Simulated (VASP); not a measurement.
Crystal: Pt.

```
Pt
1.0
     2.76067    0.00000    0.00000
    -1.38033    2.39081    0.00000
     0.00000    0.00000    4.79213
Pt
2
Direct
  0.66667 0.33333 0.75000
  0.33333 0.66667 0.25000
```

This isn't the form of Pt at room conditions, which is fcc.

| Property | Result |
| --- | --- |
| Program | VASP 6.6.1 |
| Task | relaxation of cell and atoms |
| Functional | PBEsol |
| Potentials or basis | VASP PAW PBE potentials, release 64 (Pt) |
| Cutoff | 500 eV |
| k mesh | 12 × 12 × 6 |
| Occupations | fermi-dirac, width 0.1 eV |
| Spin | no spin polarisation |

At the start: pressure -10.8 GPa; volume 15.81 Å³/atom.

Q: How do energy, volume and symmetry change on relaxing?

A: Over 9 steps the energy falls by 24.4 meV/atom and the volume is 15.13 Å³/atom (-4.3 %); space group P6_3/mmc (No. 194, to 0.1 Å) before and after.

The path:
| step | energy change (eV) | largest force (eV/Å) | pressure (GPa) | volume (Å³) |
| --- | --- | --- | --- | --- |
| 1 | 0.0000 | 0.0000 | -10.82 | 31.63 |
| 2 | 0.3566 | 0.0000 | 44.43 | 26.99 |
| 3 | -0.0475 | 0.0000 | -0.50 | 30.34 |
| 4 | -0.0476 | 0.0000 | -0.06 | 30.30 |
| 5 | -0.0476 | 0.0000 | 0.18 | 30.27 |
| 6 | -0.0488 | 0.0000 | 0.20 | 30.25 |
| 7 | -0.0489 | 0.0000 | 0.21 | 30.25 |
| 8 | -0.0488 | 0.0000 | -0.50 | 30.32 |
| 9 | -0.0489 | 0.0000 | 0.01 | 30.27 |

Final structure:
```cif
data_structure
_symmetry_space_group_name_H-M 'P 1'
_symmetry_Int_Tables_number 1
_cell_length_a 2.7305
_cell_length_b 2.7305
_cell_length_c 4.6879
_cell_angle_alpha 90.000
_cell_angle_beta 90.000
_cell_angle_gamma 120.000
_cell_volume 30.27
loop_
_atom_site_label
_atom_site_type_symbol
_atom_site_fract_x
_atom_site_fract_y
_atom_site_fract_z
_atom_site_occupancy
Pt1 Pt 0.66667 0.33333 0.75000 1
Pt2 Pt 0.33333 0.66667 0.25000 1
```

Caveat: the PAW data sets were made with another functional, which shifts forces and pressure a little.

Run time: the PBEsol cell relaxation behind this (2 atoms in its input) took 2.6 min (wall time) on one MPI rank of Intel Xeon (Emerald Rapids). Launch command: `mpirun -np 1 vasp_std > vasp.out`. The host was shared with other jobs, which can slow a run.
